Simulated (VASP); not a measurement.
Ag:

```xyz
1
Lattice="0.0000 2.0427 2.0427 2.0427 0.0000 2.0427 2.0427 2.0427 0.0000" Properties=species:S:1:pos:R:3 pbc="T T T"
Ag    0.0000    0.0000    0.0000
```

* Program: VASP 6.6.1
* Task: relaxation of volume and atoms at fixed shape
* Functional: PBEsol
* Potentials or basis: VASP PAW PBE potentials, release 64 (Ag)
* Cutoff: 500 eV
* k mesh: 20 × 20 × 20
* Occupations: fermi-dirac, width 0.02 eV
* Spin: no spin polarisation

At the start: pressure -2.7 GPa; volume 17.05 Å³/atom.

Question: Where does the relaxation end?

Answer: Over 3 steps the energy falls by 3.6 meV/atom and the volume is 16.63 Å³/atom (-2.4 %); space group Fm-3m (No. 225, to 0.1 Å) before and after.

The path:
| step | energy change (eV) | largest force (eV/Å) | pressure (GPa) | volume (Å³) |
| --- | --- | --- | --- | --- |
| 1 | 0.0000 | 0.0000 | -2.71 | 17.05 |
| 2 | -0.0017 | 0.0000 | 2.19 | 16.35 |
| 3 | -0.0036 | 0.0000 | 0.00 | 16.63 |

Final structure:
```xyz
1
Lattice="0.0000 2.0261 2.0261 2.0261 0.0000 2.0261 2.0261 2.0261 0.0000" Properties=species:S:1:pos:R:3 pbc="T T T"
Ag    0.0000    0.0000    0.0000
```

Caveat: the PAW data sets were made with another functional, which shifts forces and pressure a little.

Cost: the PBEsol cell relaxation behind this took 51 s of wall time on one MPI rank of Intel Xeon 8481C. The command was `mpirun -np 1 vasp_std > vasp.out`. The host was shared with other jobs.
